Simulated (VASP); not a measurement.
Input of a VASP 6.6.1 run:

Contents of INCAR:

```
PREC     = Accurate       # precision mode
ENCUT    = 520            # plane-wave cutoff, eV
EDIFF    = 1E-6           # SCF threshold, eV
ISMEAR   = -1             # smearing method
SIGMA    = 0.02           # smearing width, eV
LREAL    = False          # projectors in reciprocal space
LASPH    = True           # aspherical terms in the spheres
NELM     = 80             # most SCF steps
ALGO     = Normal         # electronic algorithm
ISIF     = 2              # what is computed and relaxed
LWAVE    = False          # write WAVECAR
LCHARG   = False          # write CHGCAR
LDIPOL   = True         
IDIPOL   = 3            
DIPOL    = 0.5 0.5 0.293
GGA      = PE             # functional
NBANDS   = 19             # bands
```

KPOINTS

```
regular mesh
0
Gamma
  12 12 1
```

Contents of POSCAR:

```
CrTeSe
1.0
    3.2174760510      0.0000000000      0.0000000000
   -1.6087380255      2.7864159962      0.0000000000
    0.0000000000      0.0000000000     30.7528300408
Cr Se Te
1 1 1
Direct
    0.3333333333      0.6666666667      0.2956279289
    0.6666666667      0.3333333333      0.3451727981
    0.6666666667      0.3333333333      0.2371672507
```

Potentials or basis: VASP PAW PBE potentials, release 64 (Cr_pv, Se, Te).

Command:

```sh
$ cat potpaw_PBE.64/Cr_pv/POTCAR potpaw_PBE.64/Se/POTCAR potpaw_PBE.64/Te/POTCAR > POTCAR
$ mpirun -np 1 vasp_std > vasp.out
```

Question: What does it give for the band gap on the k mesh?

Answer: 0.84 eV, direct.

Question: What does it give for the largest force?

Answer: 0.327 eV/Å.

Forces in eV/Å, atoms in the order of the input:
```
Cr   0.000  0.000 -0.041
Se   0.000  0.000  0.327
Te   0.000  0.000 -0.286
```

Caveat: the cell differs from its parent crystal (strain -4.0%); spin-orbit coupling is left out, which moves the levels of the heavy elements. Spin polarisation is off, so any magnetic state and its effect on volume and gap are missing.

Cost: the PBE single point behind this (3 atoms in its input) took 73 s (wall time) on one MPI rank of Intel Xeon 6975P-C (Granite Rapids). The host was shared with other jobs.
